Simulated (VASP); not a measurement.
# SiGe (P1) in VASP: notebook

Runs on SiGe. Level: PBE. Tasks: single point.

All numbers are computed with VASP 6.6.1; they aren't measurements. Logs are shortened: lines on timing, memory, paths and dates and some standing lists are left out, and cuts for length are marked.

### Step 1. The cell of the first run

The typed cell holds 16 atoms: a = 7.372 Å, b = 7.372 Å, c = 6.131 Å, α = 90.00°, β = 90.00°, γ = 120.00°.

### Step 2. Single point, PBE

Contents of INCAR:

```
PREC = Accurate ; ENCUT = 520
EDIFF = 1E-6 ; ISMEAR = -1
SIGMA = 0.086 ; LREAL = Auto
LASPH = True ; NELM = 80
ALGO = Normal ; ISIF = 2
LWAVE = False ; LCHARG = False
GGA = PE ; NBANDS = 86
```

Contents of KPOINTS:

```
regular mesh
0
Gamma
  3 3 3
```

Contents of POSCAR:

```
SiGe
1.0
    7.3724875181     -0.0000000001      0.0000000000
   -3.6862437590      6.3847614798      0.0000000000
    0.0000000000      0.0000000000      6.1306785651
Ge Si
8 8
Direct
   -0.0117004092     -0.0079832270     -0.0044998282
    0.0118384474      0.0099547963      0.5068771698
   -0.0141660933      0.4825035375     -0.0119521843
    0.0126761977      0.5038788074      0.5030309398
    0.5029749991      0.0054496946     -0.0185713537
    0.4934673512      0.0031595542      0.5005341525
    0.5189871058      0.5270063746      0.0047025790
    0.5062212520      0.5080889882      0.4975020249
    0.1408094851      0.3266344415      0.2449469474
    0.3399399692      0.1679558435      0.7871676763
    0.1683680733      0.8195734510      0.2548833679
    0.3309369873      0.6523819274      0.7691533572
    0.6506773881      0.3083100295      0.2491626308
    0.8457242216      0.1741925683      0.7384061898
    0.6468789489      0.8116470782      0.2655316182
    0.8241698533      0.6563985222      0.7486155001
```

Potentials or basis: VASP PAW PBE potentials, release 64 (Ge_d, Si).

On the command line:

```sh
> cat potpaw_PBE.64/Ge_d/POTCAR potpaw_PBE.64/Si/POTCAR > POTCAR
> mpirun -np 1 vasp_std > vasp.out
```

OUTCAR:

```text
PREC = Accurate
   ENCUT = 520
   EDIFF = 1E-6
   ISMEAR = -1
   LREAL = Auto
   LASPH = True
   NELM = 80
   ISIF = 2
   GGA = PE

 ion  position               nearest neighbor table
   1  0.988  0.992  0.996-  10 2.58  14 2.61  16 2.62   9 2.63  15 2.74  11 2.76
   2  0.012  0.010  0.507-  14 2.54   9 2.59  16 2.70  11 2.70  10 2.71  15 2.76
   3  0.986  0.483  0.988-  14 2.50   9 2.53  12 2.58  16 2.60  13 2.67  11 2.71
   4  0.013  0.504  0.503-   9 2.52  11 2.53  14 2.55  12 2.61  16 2.65  13 2.79
   5  0.503  0.005  0.981-  10 2.40  13 2.54  12 2.60  14 2.65  11 2.72  15 2.78
   6  0.493  0.003  0.501-  13 2.48  11 2.57  15 2.64  14 2.68  10 2.69  12 2.78
[... 8 lines left out ...]
  15  0.647  0.812  0.266-   8 2.41   7 2.42   6 2.64   1 2.74   2 2.76   5 2.78
  16  0.824  0.656  0.749-   7 2.51   8 2.55   3 2.60   1 2.62   4 2.65   2 2.70

  LATTYP: Found a hexagonal cell.
 ALAT       =     7.3724875181
 C/A-ratio  =     0.8315617422

  Lattice vectors:

 A1 = (   7.3724875181,  -0.0000000001,   0.0000000000)
 A2 = (  -3.6862437590,   6.3847614798,   0.0000000000)
 A3 = (   0.0000000000,   0.0000000000,   6.1306785651)

Analysis of symmetry for initial positions (statically):
=====================================================================
 Subroutine PRICEL returns:
 Original cell was already a primitive cell.

 Routine SETGRP: Setting up the symmetry group for a
 hexagonal supercell.

 Subroutine GETGRP returns: Found  1 space group operations
 (whereof  1 operations were pure point group operations)
 out of a pool of 24 trial point group operations.

The static configuration has the point symmetry C_1 .

Analysis of symmetry for dynamics (positions and initial velocities):
=====================================================================
 Subroutine PRICEL returns:
 Original cell was already a primitive cell.

 Routine SETGRP: Setting up the symmetry group for a
 hexagonal supercell.

 Subroutine GETGRP returns: Found  1 space group operations
 (whereof  1 operations were pure point group operations)
 out of a pool of 24 trial point group operations.

The dynamic configuration has the point symmetry C_1 .

 Subroutine INISYM returns: Found  1 space group operations
 (whereof  1 operations are pure point group operations),
 and found     1 'primitive' translations

----------------------------------------------------------------------------------------

                                     Primitive cell

  volume of cell :     288.5807

  direct lattice vectors                    reciprocal lattice vectors
     7.372487518 -0.000000000  0.000000000     0.135639429  0.078311461  0.000000000
    -3.686243759  6.384761480  0.000000000     0.000000000  0.156622922  0.000000000
     0.000000000  0.000000000  6.130678565     0.000000000  0.000000000  0.163114081

  length of vectors
     7.372487518  7.372487518  6.130678565     0.156622922  0.156622922  0.163114081

  position of ions in fractional coordinates (direct lattice)
     0.988299591  0.992016773  0.995500172
     0.011838447  0.009954796  0.506877170
     0.985833907  0.482503538  0.988047816
     0.012676198  0.503878807  0.503030940
     0.502974999  0.005449695  0.981428646
     0.493467351  0.003159554  0.500534153
[... 8 lines left out ...]
     0.646878949  0.811647078  0.265531618
     0.824169853  0.656398522  0.748615500

  ion indices of the primitive-cell ions
   primitive index   ion index
                 1           1
                 2           2
                 3           3
                 4           4
                 5           5
                 6           6
[... 8 lines left out ...]
                15          15
                16          16

----------------------------------------------------------------------------------------

 KPOINTS: regular mesh

Automatic generation of k-mesh.
 Grid dimensions read from file:
 generate k-points for:    3    3    3

 Generating k-lattice:

  Cartesian coordinates                     Fractional coordinates (reciprocal lattice)
     0.045213143  0.026103820  0.000000000     0.333333333  0.000000000  0.000000000
     0.000000000  0.052207641  0.000000000    -0.000000000  0.333333333  0.000000000
     0.000000000  0.000000000  0.054371360     0.000000000  0.000000000  0.333333333

  Length of vectors
     0.052207641  0.052207641  0.054371360

  Shift w.r.t. Gamma in fractional coordinates (k-lattice)
     0.000000000  0.000000000  0.000000000

 Subroutine IBZKPT returns following result:
 ===========================================

 Found     14 irreducible k-points:

 Following reciprocal coordinates:
            Coordinates               Weight
  0.000000  0.000000  0.000000      1.000000
  0.333333  0.000000  0.000000      2.000000
  0.000000  0.333333  0.000000      2.000000
 -0.333333  0.333333  0.000000      2.000000
  0.333333  0.333333  0.000000      2.000000
  0.000000  0.000000  0.333333      2.000000
  0.333333  0.000000  0.333333      2.000000
  0.000000  0.333333  0.333333      2.000000
 -0.333333  0.333333  0.333333      2.000000
 -0.333333  0.000000  0.333333      2.000000
  0.000000 -0.333333  0.333333      2.000000
  0.333333 -0.333333  0.333333      2.000000
  0.333333  0.333333  0.333333      2.000000
 -0.333333 -0.333333  0.333333      2.000000
   k-points           NKPTS =     14   k-points in BZ     NKDIM =     14   number of bands    NBANDS=     86
   number of dos      NEDOS =    301   number of ions     NIONS =     16
   total plane-waves  NPLWV = 150528
   dimension x,y,z NGX =    56 NGY =   56 NGZ =   48
   dimension x,y,z NGXF=   112 NGYF=  112 NGZF=   96
   ions per type =               8   8
   NGX,Y,Z   is equivalent  to a cutoff of  12.63, 12.63, 13.02 a.u.
   NGXF,Y,Z  is equivalent  to a cutoff of  25.26, 25.26, 26.03 a.u.
 SYSTEM =  unknown system
   PREC   = accura    normal or accurate (medium, high low for compatibility)
   ISTART =      0    job   : 0-new  1-cont  2-samecut
   ICHARG =      2    charge: 1-file 2-atom 10-const
   ISPIN  =      1    spin polarized calculation?
   LNONCOLLINEAR =      F non collinear calculations
   LSORBIT =      F    spin-orbit coupling
   LASPH  =      T    aspherical Exc in radial PAW
   ENCUT  =  520.0 eV  38.22 Ry    6.18 a.u.  13.71 13.71 11.40*2*pi/ulx,y,z
   NELM   =     80;   NELMIN=  2; NELMDL= -5     # of ELM steps
   EDIFF  = 0.1E-05   stopping-criterion for ELM
   LREAL  =      T    real-space projection
   EDIFFG = 0.1E-04   stopping-criterion for IOM
   NSW    =      0    number of steps for IOM
   IBRION =     -1    ionic relax: 0-MD 1-quasi-New 2-CG
   NFREE  =      0    steps in history (QN), initial steepest desc. (CG)
   ISIF   =      2    stress and relaxation
   ISYM   =      2    0-nonsym 1-usesym 2-fastsym
   POTIM  = 0.5000    time-step for ionic-motion
   TEBEG  =    0.0;   TEEND  =   0.0 temperature during run
   PSTRESS=    0.0 pullay stress
   NELECT =     144.0000    total number of electrons
   NUPDOWN=      -1.0000    fix difference up-down
   EMIN   =  10.00;   EMAX   =-10.00  energy-range for DOS
   EFERMI =   0.00;   METHOD = LEGACY
   ISMEAR =    -1;   SIGMA  =   0.09  broadening in eV -4-tet -1-fermi 0-gaus
   EFERMI_NEDOS =   21; number of points for ismear=-14 and -15
   IALGO  =     38    algorithm
   IMIX   =      4    mixing-type and parameters
     AMIX     =   0.40;   BMIX     =  1.00
     AMIX_MAG =   1.60;   BMIX_MAG =  1.00
  volume/ion in A,a.u.               =      18.04       121.71
  Fermi-wavevector in a.u.,A,eV,Ry     =   1.298494  2.453798 22.940597  1.686086
  Thomas-Fermi vector in A             =   2.429819
   LORBIT       =      0    0 simple, 1 ext, 2 COOP (PROOUT), +10 PAW based schemes
   GGA     = PE    functional components
   LHFCALC =     F    Hartree Fock is set to
   AEXX    =    0.0000 exact exchange contribution
   IVDW    =     0    specifies the selected vdW correction
   LEPSILON=     F    determine dielectric tensor
   LRPA    =     F    only Hartree local field effects (RPA)
 non-spin polarized calculation
  energy-cutoff  :      520.00
  volume of cell :      288.58
 maximum number of plane-waves:      7794
   NGX = 27   NGY = 27   NGZ = 23

 number of electron     144.0000001 magnetization

 Free energy of the ion-electron system (eV)
  ---------------------------------------------------
  ext. energy  EPLUGINS =         0.00000000
  ---------------------------------------------------
  free energy    TOTEN  =       -72.51174861 eV

  energy without entropy =      -72.36790263  energy(sigma->0) =      -72.43982562

 E-fermi :   7.0462     XC(G=0): -10.7652

 val. band max:        7.0121081769   @ k =   0.0000   0.0000   0.3333
 cond. band min:       7.0544891742   @ k =   0.3333   0.3333   0.0000
 fundamental gap:      0.0423809973
 Fermi energy:         7.0461905320

 k-point     1 :       0.0000    0.0000    0.0000
  band No.  band energies     occupation
      1     -17.5611      2.00000
      2     -17.5438      2.00000
      3     -17.5395      2.00000
      4     -17.5323      2.00000
      5     -17.5289      2.00000
      6     -17.5190      2.00000
[... 76 lines left out ...]
     83       9.9499      0.00000
     84      10.0532      0.00000

 k-point     2 :       0.3333    0.0000    0.0000
  band No.  band energies     occupation
      1     -17.5609      2.00000
      2     -17.5432      2.00000
      3     -17.5391      2.00000
      4     -17.5313      2.00000
      5     -17.5295      2.00000
      6     -17.5170      2.00000
[... 1033 lines left out ...]
     83      10.5593      0.00000
     84      10.7148      0.00000

 k-point    14 :      -0.3333   -0.3333    0.3333
  band No.  band energies     occupation
      1     -17.5451      2.00000
      2     -17.5370      2.00000
      3     -17.5317      2.00000
      4     -17.5159      2.00000
      5     -17.5149      2.00000
      6     -17.5129      2.00000
[... 76 lines left out ...]
     83      10.6296      0.00000
     84      10.6676      0.00000
 [bands above 84 left out]

------------------------ aborting loop because EDIFF is reached ----------------------------------------

  FORCE on cell =-STRESS in cart. coord.  units (eV):
  Direction    XX          YY          ZZ          XY          YZ          ZX
  --------------------------------------------------------------------------------------
  -------------------------------------------------------------------------------------
  Total        3.4563715      5.8111620      7.0389897     -1.2393106     -0.9507592      0.7460501
  in kB       19.1895029     32.2631148     39.0799178     -6.8805554     -5.2785405      4.1420117
  external PRESSURE =      30.1775118 kB  Pullay stress =       0.0000000 kB

 VOLUME and BASIS-vectors are now :
 -----------------------------------------------------------------------------
  energy-cutoff  :      520.00
  volume of cell :      288.58
      direct lattice vectors                 reciprocal lattice vectors
     7.372487518 -0.000000000  0.000000000     0.135639429  0.078311461  0.000000000
    -3.686243759  6.384761480  0.000000000     0.000000000  0.156622922  0.000000000
     0.000000000  0.000000000  6.130678565     0.000000000  0.000000000  0.163114081

 POSITION                                       TOTAL-FORCE (eV/Angst)
 -----------------------------------------------------------------------------------
      3.62941      6.33379      6.10309         0.144376     -0.168604      0.298776
      0.05058      0.06356      3.10750         0.208922     -0.378054     -0.216476
      5.48942      3.08067      6.05740        -0.274661      0.363762      0.306793
     -1.76396      3.21715      3.08392        -0.337886      0.064066     -0.130262
      3.68809      0.03480      6.01682         0.560316     -0.638147      0.356820
      3.62644      0.02017      3.06861         0.162495     -0.369376      0.154264
[... 8 lines left out ...]
      1.77718      5.18217      1.62789         0.104536      1.505651      0.032407
      3.65654      4.19095      4.58952         0.366595      0.293040     -0.096108
 -----------------------------------------------------------------------------------
    total drift:                               -0.000012      0.000736      0.000580

  FREE ENERGIE OF THE ION-ELECTRON SYSTEM (eV)
  ---------------------------------------------------
  free  energy   TOTEN  =       -72.5117486054 eV

  energy  without entropy=      -72.3679026282  energy(sigma->0) =      -72.43982562
```

Wall time 9.7 min (1 thread of AMD EPYC 9755, shared host); peak memory 0.45 GiB.

Results:

```yaml
Free_energy: -72.5117 eV
Pressure: 3.0 GPa
Largest_force: 1.510 eV/Å
Band_gap_on_the_k_mesh: zero (bands 72 and 73 overlap by 0.98 eV)
```

Forces in eV/Å, atoms in the order of the input:
```
Ge   0.144 -0.169  0.299
Ge   0.209 -0.378 -0.216
Ge  -0.275  0.364  0.307
Ge  -0.338  0.064 -0.130
Ge   0.560 -0.638  0.357
Ge   0.162 -0.369  0.154
Ge  -0.035 -1.111 -0.066
Ge  -0.115 -1.026  0.363
Si   0.813  0.031  0.092
Si  -0.727  0.512 -0.635
Si  -0.314  0.296 -0.193
Si  -0.251  0.359 -0.363
Si   0.070  0.849  0.066
Si  -0.375 -0.582  0.030
Si   0.105  1.506  0.032
Si   0.367  0.293 -0.096
```

Stress tensor (GPa, compression positive):
```
 1.92 -0.69  0.41
-0.69  3.23 -0.53
 0.41 -0.53  3.91
```

Levels at points of the mesh, in eV from the Fermi level:
```tsv
k point	band 70	band 71	band 72	band 73	band 74	band 75
(0.00, 0.00, 0.00)	0.65	0.68	0.75	0.87	0.89	1.29
```

Caveat: the cell stands under pressure; the atoms stand as in a frame of molecular dynamics; forces of over 1 eV/Å act on the atoms, so gaps and moduli don't describe the material at rest.

(Part 1 of 2 ends here.)

The gap in the log of VASP goes by the Fermi energy; the results here count the filled bands.